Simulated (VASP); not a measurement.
# Ti (P6_3/mmc) in VASP: single point with LDA

Aim: the single point of Ti with LDA.

Everything below comes from runs of VASP 6.6.1. Logs are shortened: lines on timing, memory, paths and dates and some standing lists are left out, and cuts for length are marked.

## 1. The cell of the first run

The structure is hexagonal, space group P6_3/mmc (No. 194). The conventional cell has a = 2.185 Å, b = 2.185 Å, c = 4.285 Å, α = 90.00°, β = 90.00°, γ = 120.00°. Ti (site symmetry -6m2) has 12 Ti at 2.19 to 2.49 Å within 2.9 Å.

## 2. Single point, LDA (8.86 Å³/atom)

INCAR reads:

```
SYSTEM = Ti
  ALGO = Normal
  EDIFF = 1E-6
  ENCUT = 500
  GGA_COMPAT = .False.
  ISIF = 2
  ISMEAR = -1
  LASPH = .True.
  LCHARG = .False.
  LREAL = .False.
  LWAVE = .False.
  NBANDS = 19
  NELM = 120
  PREC = Accurate
  SIGMA = 0.05
```

KPOINTS reads:

```
k-points
0
Gamma
  15 15 8
  0 0 0
```

POSCAR reads:

```
Ti
1.0
    2.1850588141      0.0000000000      0.0000000000
   -1.0925294070      1.8923164418      0.0000000000
    0.0000000000      0.0000000000      4.2853064070
Ti
2
Direct
    0.3333333333      0.6666666667      0.2500000000
    0.6666666667      0.3333333333      0.7500000000
```

Potentials or basis: VASP PAW LDA potentials, release 64 (Ti_sv).

On the command line:

```sh
cat potpaw_LDA.64/Ti_sv/POTCAR > POTCAR
mpirun -np 1 vasp_std > vasp.out
```

OUTCAR:

```text
SYSTEM = Ti
   EDIFF = 1E-6
   ENCUT = 500
   ISIF = 2
   ISMEAR = -1
   LASPH = .True.
   LREAL = .False.
   NELM = 120
   PREC = Accurate

 ion  position               nearest neighbor table
   1  0.333  0.667  0.250-   2 2.49   2 2.49   2 2.49   2 2.49   2 2.49   2 2.49
   2  0.667  0.333  0.750-   1 2.49   1 2.49   1 2.49   1 2.49   1 2.49   1 2.49

  LATTYP: Found a hexagonal cell.
 ALAT       =     2.1850588141
 C/A-ratio  =     1.9611858406

  Lattice vectors:

 A1 = (   2.1850588141,   0.0000000000,   0.0000000000)
 A2 = (  -1.0925294070,   1.8923164418,   0.0000000000)
 A3 = (   0.0000000000,   0.0000000000,   4.2853064070)

Analysis of symmetry for initial positions (statically):
=====================================================================
 Subroutine PRICEL returns:
 Original cell was already a primitive cell.

 Routine SETGRP: Setting up the symmetry group for a
 hexagonal supercell.

 Subroutine GETGRP returns: Found 24 space group operations
 (whereof 12 operations were pure point group operations)
 out of a pool of 24 trial point group operations.

The static configuration has the point symmetry D_3d.
 The point group associated with its full space group is D_6h.

Analysis of symmetry for dynamics (positions and initial velocities):
=====================================================================
 Subroutine PRICEL returns:
 Original cell was already a primitive cell.

 Routine SETGRP: Setting up the symmetry group for a
 hexagonal supercell.

 Subroutine GETGRP returns: Found 24 space group operations
 (whereof 12 operations were pure point group operations)
 out of a pool of 24 trial point group operations.

The dynamic configuration has the point symmetry D_3d.
 The point group associated with its full space group is D_6h.

 Subroutine INISYM returns: Found 24 space group operations
 (whereof 12 operations are pure point group operations),
 and found     1 'primitive' translations

----------------------------------------------------------------------------------------

                                     Primitive cell

  volume of cell :      17.7190

  direct lattice vectors                    reciprocal lattice vectors
     2.185058814  0.000000000  0.000000000     0.457653585  0.264226421  0.000000000
    -1.092529407  1.892316442  0.000000000     0.000000000  0.528452841  0.000000000
     0.000000000  0.000000000  4.285306407     0.000000000  0.000000000  0.233355542

  length of vectors
     2.185058814  2.185058814  4.285306407     0.528452841  0.528452841  0.233355542

  position of ions in fractional coordinates (direct lattice)
[... 74 lines left out ...]
   LNONCOLLINEAR =      F non collinear calculations
   LSORBIT =      F    spin-orbit coupling
   LASPH  =      T    aspherical Exc in radial PAW
   ENCUT  =  500.0 eV  36.75 Ry    6.06 a.u.   3.98  3.98  7.81*2*pi/ulx,y,z
   NELM   =    120;   NELMIN=  2; NELMDL= -5     # of ELM steps
   EDIFF  = 0.1E-05   stopping-criterion for ELM
   LREAL  =      F    real-space projection
   EDIFFG = 0.1E-04   stopping-criterion for IOM
   NSW    =      0    number of steps for IOM
   IBRION =     -1    ionic relax: 0-MD 1-quasi-New 2-CG
   NFREE  =      0    steps in history (QN), initial steepest desc. (CG)
   ISIF   =      2    stress and relaxation
   ISYM   =      2    0-nonsym 1-usesym 2-fastsym
   POTIM  = 0.5000    time-step for ionic-motion
   TEBEG  =    0.0;   TEEND  =   0.0 temperature during run
   PSTRESS=    0.0 pullay stress
   NELECT =      24.0000    total number of electrons
   NUPDOWN=      -1.0000    fix difference up-down
   EMIN   =  10.00;   EMAX   =-10.00  energy-range for DOS
   EFERMI =   0.00;   METHOD = LEGACY
   ISMEAR =    -1;   SIGMA  =   0.05  broadening in eV -4-tet -1-fermi 0-gaus
   EFERMI_NEDOS =   21; number of points for ismear=-14 and -15
   IALGO  =     38    algorithm
   IMIX   =      4    mixing-type and parameters
     AMIX     =   0.40;   BMIX     =  1.00
     AMIX_MAG =   1.60;   BMIX_MAG =  1.00
  volume/ion in A,a.u.               =       8.86        59.79
  Fermi-wavevector in a.u.,A,eV,Ry     =   1.811336  3.422928 44.639866  3.280938
  Thomas-Fermi vector in A             =   2.869812
   LORBIT       =      0    0 simple, 1 ext, 2 COOP (PROOUT), +10 PAW based schemes
   GGA     = CA    functional components
   LHFCALC =     F    Hartree Fock is set to
   AEXX    =    0.0000 exact exchange contribution
   IVDW    =     0    specifies the selected vdW correction
   LEPSILON=     F    determine dielectric tensor
   LRPA    =     F    only Hartree local field effects (RPA)
 non-spin polarized calculation
  energy-cutoff  :      500.00
  volume of cell :       17.72
 maximum number of plane-waves:       470
 NGX is ok and might be reduce to    16

 number of electron      24.0000002 magnetization

 Free energy of the ion-electron system (eV)
  ---------------------------------------------------
  ext. energy  EPLUGINS =         0.00000000
  ---------------------------------------------------
  free energy    TOTEN  =       -11.73331749 eV

  energy without entropy =      -11.72665183  energy(sigma->0) =      -11.72998466

 E-fermi :  17.1592     XC(G=0): -15.3847

 val. band max:       17.1432626109   @ k =   0.4000   0.2000   0.3750
 cond. band min:      17.1676579167   @ k =   0.3333   0.0667   0.0000
 fundamental gap:      0.0243953059
 Fermi energy:        17.1592004035

 k-point     1 :       0.0000    0.0000    0.0000
  band No.  band energies     occupation
      1     -39.2741      2.00000
      2     -38.5183      2.00000
      3     -16.8888      2.00000
      4     -13.5521      2.00000
      5     -12.3330      2.00000
      6     -12.3330      2.00000
[... 505 lines left out ...]
      6     -14.4908      2.00000
[... 11 lines left out ...]
     18      23.8467      0.00000
     19      29.8189      0.00000

 [... further k-points ...]
[... 5 lines left out ...]
  --------------------------------------------------------------------------------------
  -------------------------------------------------------------------------------------
  Total       20.0368422     20.0368422     19.2702434      0.0000000      0.0000000     -0.0000000
  in kB     1811.7617524   1811.7617525   1742.4447218      0.0000000      0.0000000     -0.0000000
  external PRESSURE =    1788.6560756 kB  Pullay stress =       0.0000000 kB

 VOLUME and BASIS-vectors are now :
 -----------------------------------------------------------------------------
  energy-cutoff  :      500.00
  volume of cell :       17.72
      direct lattice vectors                 reciprocal lattice vectors
     2.185058814  0.000000000  0.000000000     0.457653585  0.264226421  0.000000000
    -1.092529407  1.892316442  0.000000000     0.000000000  0.528452841  0.000000000
     0.000000000  0.000000000  4.285306407     0.000000000  0.000000000  0.233355542

 POSITION                                       TOTAL-FORCE (eV/Angst)
 -----------------------------------------------------------------------------------
     -0.00000      1.26154      1.07133        -0.000000      0.000000      0.000000
      1.09253      0.63077      3.21398         0.000000     -0.000000      0.000000
 -----------------------------------------------------------------------------------
    total drift:                                0.000000     -0.000000      0.000000

  FREE ENERGIE OF THE ION-ELECTRON SYSTEM (eV)
  ---------------------------------------------------
  free  energy   TOTEN  =       -11.7333174915 eV

  energy  without entropy=      -11.7266518317  energy(sigma->0) =      -11.72998466
```

OSZICAR:

```text
N       E                     dE             d eps       ncg     rms          rms(c)
DAV:   1     0.247194933766E+03    0.24719E+03   -0.12219E+04  5234   0.173E+03
DAV:   2     0.117699422692E+02   -0.23542E+03   -0.22992E+03  5271   0.442E+02
DAV:   3    -0.106183205083E+02   -0.22388E+02   -0.21457E+02  8935   0.120E+02
DAV:   4    -0.113789706436E+02   -0.76065E+00   -0.75578E+00  5697   0.211E+01
DAV:   5    -0.113975632465E+02   -0.18593E-01   -0.18585E-01  6575   0.286E+00    0.302E+01
DAV:   6    -0.113935328964E+02    0.40304E-02   -0.10433E+00  7358   0.110E+01    0.151E+01
DAV:   7    -0.116603704500E+02   -0.26684E+00   -0.73338E-01  7290   0.659E+00    0.294E+00
DAV:   8    -0.117341654692E+02   -0.73795E-01   -0.27757E-01  6189   0.440E+00    0.845E-01
DAV:   9    -0.117332324350E+02    0.93303E-03   -0.14252E-02  6458   0.107E+00    0.179E-01
DAV:  10    -0.117332976129E+02   -0.65178E-04   -0.19080E-03  5326   0.411E-01    0.811E-02
DAV:  11    -0.117333285029E+02   -0.30890E-04   -0.29167E-04  5254   0.156E-01    0.439E-02
DAV:  12    -0.117333131119E+02    0.15391E-04   -0.83808E-05  5190   0.791E-02    0.191E-02
DAV:  13    -0.117333175722E+02   -0.44604E-05   -0.49792E-06  5222   0.198E-02    0.561E-03
DAV:  14    -0.117333174915E+02    0.80712E-07   -0.82613E-07  3063   0.822E-03
   1 F= -.11733317E+02 E0= -.11729985E+02  d E =-.666566E-02
```

stdout:

```text
POSCAR found type information on POSCAR Ti
 POSCAR found :  1 types and       2 ions
 scaLAPACK will be used
 LDA part: xc-table for (Slater(with rela. corr.)+CA(PZ))
 , standard interpolation
 POSCAR, INCAR and KPOINTS ok, starting setup
 FFT: planning ... GRIDC
 FFT: planning ... GRID_SOFT
 FFT: planning ... GRID
 WAVECAR not read
 entering main loop
```

It took 44 s on 1 thread of Intel Xeon (Emerald Rapids), shared host; peak memory 0.15 GiB.

What came out:

* Free energy: -11.7333 eV
* Pressure: 178.9 GPa
* Band gap on the k mesh: zero (bands 12 and 13 overlap by 1.73 eV)

Caveat: the stress differs along the axes, from 174 to 181 GPa.

The gap in the log of VASP goes by the Fermi energy; the results here count the filled bands.